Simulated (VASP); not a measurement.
# NiO2 (P-3m1) in VASP: single point with r2SCAN

Aim: the single point of NiO2 with r2SCAN.

Everything below comes from runs of VASP 6.6.1. Logs are shortened: lines on timing, memory, paths and dates and some standing lists are left out, and cuts for length are marked.

## 1. The cell of the first run

It takes space group P-3m1 (No. 164, trigonal). The conventional cell has a = 2.775 Å, b = 2.775 Å, c = 4.613 Å, α = 90.00°, β = 90.00°, γ = 120.00°. Ni (site symmetry -3m) has 6 O at 1.86 Å within 2.5 Å. Within 2.5 Å of O (site symmetry 3m) lie 3 Ni at 1.86 Å and 3 O at 2.47 Å.

## 2. Single point, r2SCAN

Input file POSCAR:

```
NiO2
1.0
    2.7753669704      0.0000000000      0.0000000000
   -1.3876834852      2.4035383012      0.0000000000
    0.0000000000      0.0000000000      4.6133505369
Ni O
1 2
Direct
    0.0000000000      0.0000000000      0.5000000000
    0.6666666667      0.3333333333      0.7035649627
    0.3333333333      0.6666666667      0.2964350373
```

Input file INCAR.step1:

```
PREC = Accurate
ENCUT = 770
ISMEAR = 0
SIGMA = 0.1
LREAL = F
LASPH = T
NELM = 120
NBANDS = 22
GGA = PE
ALGO = Normal
EDIFF = 1E-5
LWAVE = T
LCHARG = F
GGA_COMPAT = F
```

Input file INCAR.step2:

```
PREC = Accurate
ENCUT = 770
EDIFF = 1E-6
ISMEAR = 0
SIGMA = 0.1
LREAL = F
LASPH = T
NELM = 120
ALGO = Normal
ISIF = 2
LWAVE = F
LCHARG = F
METAGGA = R2SCAN
LMIXTAU = T
NBANDS = 22
ISTART = 1
GGA_COMPAT = F
```

Input file KPOINTS:

```
Automatic mesh
0
Gamma
  6 6 4
```

Potentials or basis: VASP PAW PBE potentials, release 64 (Ni_sv_GW, O).

Started as:

```sh
$ cat potpaw_PBE.64/Ni_sv_GW/POTCAR potpaw_PBE.64/O/POTCAR > POTCAR
$ cp INCAR.step1 INCAR
$ mpirun -np 1 vasp_std > vasp.out
$ cp INCAR.step2 INCAR
$ mpirun -np 1 vasp_std > vasp.out
```

OUTCAR:

```text
PREC = Accurate
   ENCUT = 770
   EDIFF = 1E-6
   ISMEAR = 0
   LREAL = F
   LASPH = T
   NELM = 120
   ISIF = 2
   METAGGA = R2SCAN
   ISTART = 1

 ion  position               nearest neighbor table
   1  0.000  0.000  0.500-   2 1.86   3 1.86   2 1.86   3 1.86   2 1.86   3 1.86
   2  0.667  0.333  0.704-   1 1.86   1 1.86   1 1.86
   3  0.333  0.667  0.296-   1 1.86   1 1.86   1 1.86

  LATTYP: Found a hexagonal cell.
 ALAT       =     2.7753669704
 C/A-ratio  =     1.6622488435

  Lattice vectors:

 A1 = (   2.7753669704,   0.0000000000,   0.0000000000)
 A2 = (  -1.3876834852,   2.4035383012,   0.0000000000)
 A3 = (   0.0000000000,   0.0000000000,   4.6133505369)

Analysis of symmetry for initial positions (statically):
=====================================================================
 Subroutine PRICEL returns:
 Original cell was already a primitive cell.

 Routine SETGRP: Setting up the symmetry group for a
 hexagonal supercell.

 Subroutine GETGRP returns: Found 12 space group operations
 (whereof 12 operations were pure point group operations)
 out of a pool of 24 trial point group operations.

The static configuration has the point symmetry D_3d.

Analysis of symmetry for dynamics (positions and initial velocities):
=====================================================================
 Subroutine PRICEL returns:
 Original cell was already a primitive cell.

 Routine SETGRP: Setting up the symmetry group for a
 hexagonal supercell.

 Subroutine GETGRP returns: Found 12 space group operations
 (whereof 12 operations were pure point group operations)
 out of a pool of 24 trial point group operations.

The dynamic configuration has the point symmetry D_3d.

 Subroutine INISYM returns: Found 12 space group operations
 (whereof 12 operations are pure point group operations),
 and found     1 'primitive' translations

----------------------------------------------------------------------------------------

                                     Primitive cell

  volume of cell :      30.7743

  direct lattice vectors                    reciprocal lattice vectors
     2.775366970  0.000000000  0.000000000     0.360312712  0.208026641  0.000000000
    -1.387683485  2.403538301  0.000000000     0.000000000  0.416053283  0.000000000
     0.000000000  0.000000000  4.613350537     0.000000000  0.000000000  0.216762197

[... 74 lines left out ...]
 SYSTEM =  unknown system
   PREC   = accura    normal or accurate (medium, high low for compatibility)
   ISTART =      1    job   : 0-new  1-cont  2-samecut
   ICHARG =      0    charge: 1-file 2-atom 10-const
   ISPIN  =      1    spin polarized calculation?
   LNONCOLLINEAR =      F non collinear calculations
   LSORBIT =      F    spin-orbit coupling
   LASPH  =      T    aspherical Exc in radial PAW
   ENCUT  =  770.0 eV  56.59 Ry    7.52 a.u.   6.28  6.28 10.44*2*pi/ulx,y,z
   NELM   =    120;   NELMIN=  2; NELMDL=  0     # of ELM steps
   EDIFF  = 0.1E-05   stopping-criterion for ELM
   LREAL  =      F    real-space projection
[... 7 lines left out ...]
   TEBEG  =    0.0;   TEEND  =   0.0 temperature during run
   PSTRESS=    0.0 pullay stress
   NELECT =      30.0000    total number of electrons
   NUPDOWN=      -1.0000    fix difference up-down
   EMIN   =  10.00;   EMAX   =-10.00  energy-range for DOS
   EFERMI =   0.00;   METHOD = LEGACY
   ISMEAR =     0;   SIGMA  =   0.10  broadening in eV -4-tet -1-fermi 0-gaus
   EFERMI_NEDOS =   21; number of points for ismear=-14 and -15
   IALGO  =     38    algorithm
   IMIX   =      4    mixing-type and parameters
     AMIX     =   0.40;   BMIX     =  1.00
     AMIX_MAG =   1.60;   BMIX_MAG =  1.00
  volume/ion in A,a.u.               =      10.26        69.23
  Fermi-wavevector in a.u.,A,eV,Ry     =   1.623252  3.067501 35.850631  2.634947
  Thomas-Fermi vector in A             =   2.716732
   LORBIT       =      0    0 simple, 1 ext, 2 COOP (PROOUT), +10 PAW based schemes
   METAGGA = R2SCAN    functional components
   LHFCALC =     F    Hartree Fock is set to
   AEXX    =    0.0000 exact exchange contribution
   IVDW    =     0    specifies the selected vdW correction
   LEPSILON=     F    determine dielectric tensor
   LRPA    =     F    only Hartree local field effects (RPA)
 non-spin polarized calculation
 Gauss-broadening in eV      SIGMA  =   0.10
  energy-cutoff  :      770.00
  volume of cell :       30.77
 maximum number of plane-waves:      1521
 NGX is ok and might be reduce to    28
   NGX = 13   NGY = 13   NGZ = 21

 number of electron      29.9999999 magnetization

 Free energy of the ion-electron system (eV)
  ---------------------------------------------------
  ext. energy  EPLUGINS =         0.00000000
  ---------------------------------------------------
  free energy    TOTEN  =       -27.57159959 eV

  energy without entropy =      -27.57159959  energy(sigma->0) =      -27.57159959

 E-fermi :   2.4695     XC(G=0): -11.8466

 val. band max:        1.7296550022   @ k =   0.1667   0.0000   0.5000
 cond. band min:       3.2785147792   @ k =   0.3333   0.0000   0.2500
 fundamental gap:      1.5488597770
 Fermi energy:         2.4695033121

 k-point     1 :       0.0000    0.0000    0.0000
  band No.  band energies     occupation
      1    -106.1252      2.00000
      2     -65.0771      2.00000
      3     -65.0771      2.00000
      4     -64.8308      2.00000
      5     -18.8579      2.00000
      6     -16.3448      2.00000
[... 589 lines left out ...]
     21      18.9745      0.00000
     22      19.1492      0.00000

------------------------ aborting loop because EDIFF is reached ----------------------------------------

  FORCE on cell =-STRESS in cart. coord.  units (eV):
  Direction    XX          YY          ZZ          XY          YZ          ZX
  --------------------------------------------------------------------------------------
  -------------------------------------------------------------------------------------
  Total        0.2182156      0.2182156      0.0478699      0.0000000      0.0000000      0.0000000
  in kB       11.3607861     11.3607861      2.4922145      0.0000000      0.0000000      0.0000000
  external PRESSURE =       8.4045955 kB  Pullay stress =       0.0000000 kB

 VOLUME and BASIS-vectors are now :
 -----------------------------------------------------------------------------
  energy-cutoff  :      770.00
  volume of cell :       30.77
      direct lattice vectors                 reciprocal lattice vectors
     2.775366970  0.000000000  0.000000000     0.360312712  0.208026641  0.000000000
    -1.387683485  2.403538301  0.000000000     0.000000000  0.416053283  0.000000000
     0.000000000  0.000000000  4.613350537     0.000000000  0.000000000  0.216762197

 POSITION                                       TOTAL-FORCE (eV/Angst)
 -----------------------------------------------------------------------------------
      0.00000      0.00000      2.30668         0.000000      0.000000      0.000000
      1.38768      0.80118      3.24579        -0.000000      0.000000      0.069862
     -0.00000      1.60236      1.36756         0.000000     -0.000000     -0.069862
 -----------------------------------------------------------------------------------
    total drift:                               -0.000000     -0.000000      0.000000

  FREE ENERGIE OF THE ION-ELECTRON SYSTEM (eV)
  ---------------------------------------------------
  free  energy   TOTEN  =       -27.5715995899 eV

  energy  without entropy=      -27.5715995899  energy(sigma->0) =      -27.57159959
```

OUTCAR.step1:

```text
PREC = Accurate
   ENCUT = 770
   ISMEAR = 0
   LREAL = F
[... 824 lines left out ...]
      0.00000      0.00000      2.30668        -0.000000      0.000000      0.000000
      1.38768      0.80118      3.24579         0.000000     -0.000000      0.443698
     -0.00000      1.60236      1.36756        -0.000000      0.000000     -0.443698
 -----------------------------------------------------------------------------------
    total drift:                               -0.000000     -0.000000      0.000000

  FREE ENERGIE OF THE ION-ELECTRON SYSTEM (eV)
  ---------------------------------------------------
  free  energy   TOTEN  =       -18.4687127420 eV

  energy  without entropy=      -18.4687127420  energy(sigma->0) =      -18.46871274
```

It took 75 s on 1 thread of Intel Xeon 6975P-C (Granite Rapids), shared host; peak memory 0.21 GiB.

Results:

```
Free energy            : -27.5716 eV
Pressure               : 0.8 GPa
Largest force          : 0.070 eV/Å
Band gap on the k mesh : 1.55 eV (least direct gap 1.97 eV)
```

Forces on the atoms (eV/Å):
```
Ni   0.000  0.000  0.000
O    0.000  0.000  0.070
O    0.000  0.000 -0.070
```

Stress tensor (GPa, compression positive):
```
1.14 0.00 0.00
0.00 1.14 0.00
0.00 0.00 0.25
```

Caveat: the k points lie up to 0.44 Å⁻¹ apart; the PAW data sets were made with another functional, which shifts forces and pressure a little; the run has no spin polarisation.
